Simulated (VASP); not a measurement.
A run of VASP 6.6.1:

Contents of INCAR:

```
SYSTEM = BiIr
ALGO     = Normal         ! electronic algorithm
EDIFF    = 1E-6           ! SCF threshold, eV
ENCUT    = 500            ! plane-wave cutoff, eV
GGA      = PE             ! functional
GGA_COMPAT= .False.      
ISIF     = 2              ! what is computed and relaxed
ISMEAR   = 0              ! smearing method
LASPH    = .True.         ! aspherical terms in the spheres
LCHARG   = .False.        ! write CHGCAR
LDAU     = .True.         ! DFT+U
LDAUJ    = 0 0          
LDAUL    = 2 -1           ! shell
LDAUPRINT= 1            
LDAUTYPE = 2            
LDAUU    = 3 0            ! U, eV
LMAXMIX  = 4              ! l up to which the mixer works
LREAL    = .False.        ! projectors in reciprocal space
LWAVE    = .False.        ! write WAVECAR
NBANDS   = 19             ! bands
NELM     = 200            ! most SCF steps
PREC     = Accurate       ! precision mode
SIGMA    = 0.05           ! smearing width, eV
```

The input KPOINTS:

```
k-points
0
Gamma
  10 10 10
  0 0 0
```

Contents of POSCAR:

```
BiIr
1.0
    0.0000000000      2.8128721990      2.8128721990
    2.8128721990      0.0000000000      2.8128721990
    2.8128721990      2.8128721990      0.0000000000
Ir Bi
1 1
Direct
    0.5000000000      0.5000000000      0.5000000000
    0.0000000000      0.0000000000      0.0000000000
```

Potentials or basis: VASP PAW PBE potentials, release 64 (Ir, Bi_d).

The run is started by

```bash
$ cat potpaw_PBE.64/Ir/POTCAR potpaw_PBE.64/Bi_d/POTCAR > POTCAR
$ mpirun -np 1 vasp_std > vasp.out
```

Hardware: 1 thread of Intel Xeon 8481C (shared host).

Question: Estimate the wall time of this run.

Answer: Run time: 46 s on 1 thread of Intel Xeon 8481C (shared host), peak memory 0.19 GiB. Counts: scf iterations 13, k points 47.
